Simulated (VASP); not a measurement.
A run of VASP 6.6.1 is set up as follows.

INCAR

```
SYSTEM = PaTe
PREC = Accurate ; ENCUT = 500
EDIFF = 1E-6 ; ISMEAR = 0
SIGMA = 0.05 ; LREAL = .FALSE.
LASPH = .TRUE. ; NELM = 200
ALGO = Normal ; ISIF = 2
LWAVE = .FALSE. ; LCHARG = .FALSE.
ISPIN = 2 ; MAGMOM = 0.92 0
LORBIT = 11 ; LMAXMIX = 6
GGA = PE ; NBANDS = 20
GGA_COMPAT = .FALSE.
```

The input KPOINTS:

```
regular mesh
0
G
  10 10 10
  0 0 0
```

POSCAR

```
PaTe
1.0
    3.7364552282      0.0000000000      0.0000000000
    0.0000000000      3.7364552282      0.0000000000
    0.0000000000      0.0000000000      3.7364552282
Pa Te
1 1
Direct
    0.0000000000      0.0000000000      0.0000000000
    0.5000000000      0.5000000000      0.5321160010
```

Potentials or basis: VASP PAW PBE potentials, release 64 (Pa, Te).

The run is started by

```sh
$ cat potpaw_PBE.64/Pa/POTCAR potpaw_PBE.64/Te/POTCAR > POTCAR
$ mpirun -np 1 vasp_std > vasp.out
```

(1) What does it give for the band gap on the k mesh?

(2) Predict the largest force.

(3) Estimate the pressure.

(4) Predict the site moments.

Answers

(1) zero (filled and empty bands overlap).

(2) 0.576 eV/Å.

(3) 0.3 GPa.

(4) Pa +0.88; Te -0.02 μB.

Caveat: the cell differs from its parent crystal (atom 2 (Te) moved 0.12 Å along z); spin-orbit coupling is left out, which moves the levels of the heavy elements.

Time and hardware: the PBE single point behind this (2 atoms in its input) took 5.6 min (wall time) on one MPI rank of Intel Xeon 8259CL. The host was shared with other jobs.
